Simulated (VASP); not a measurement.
Runs of VASP 6.6.1 on Bi. The structure is that of space group Im-3m (No. 229), or close to it. The cells are those of the table. This isn't the form of Bi at room conditions, which is rhombohedral.

```tsv
cell	gap on the mesh (eV)	pressure (GPa)
a = 3.488 Å, angles 109.5°, 1 atom	none	(a)
a = 3.355 Å, angles 109.5°, 1 atom	none	1.9
a = 3.455 Å, angles 109.5°, 1 atom	none	-3.0
a = 3.320 Å, angles 109.5°, 1 atom	none	4.2
```

Alike in all rows: task single point; level PBEsol; potentials or basis VASP PAW PBE potentials, release 64 (Bi_d); no spin polarisation; k mesh 16 × 16 × 16; cutoff (eV) 500; smearing methfessel-paxton 0.2 eV.

Task: Fill in the values left out.

Result: (a) -4.2.

Caveats: the PAW data sets were made with another functional, which shifts forces and pressure a little; spin-orbit coupling is left out, which moves the levels of the heavy elements; the cell stands under tension (at least some runs); the cell stands under pressure (at least some runs).

A k mesh can miss the band edges, and the runs leave out spin-orbit coupling on Bi.

A gap of «none» marks levels without a gap at the run's occupations.

Cost: 4 timed runs behind this (PBEsol single point) took 15 to 51 s of wall time each, on one MPI rank of Intel Xeon 8481C. Launch command: `mpirun -np 1 vasp_std > vasp.out`. The hosts were shared with other jobs.
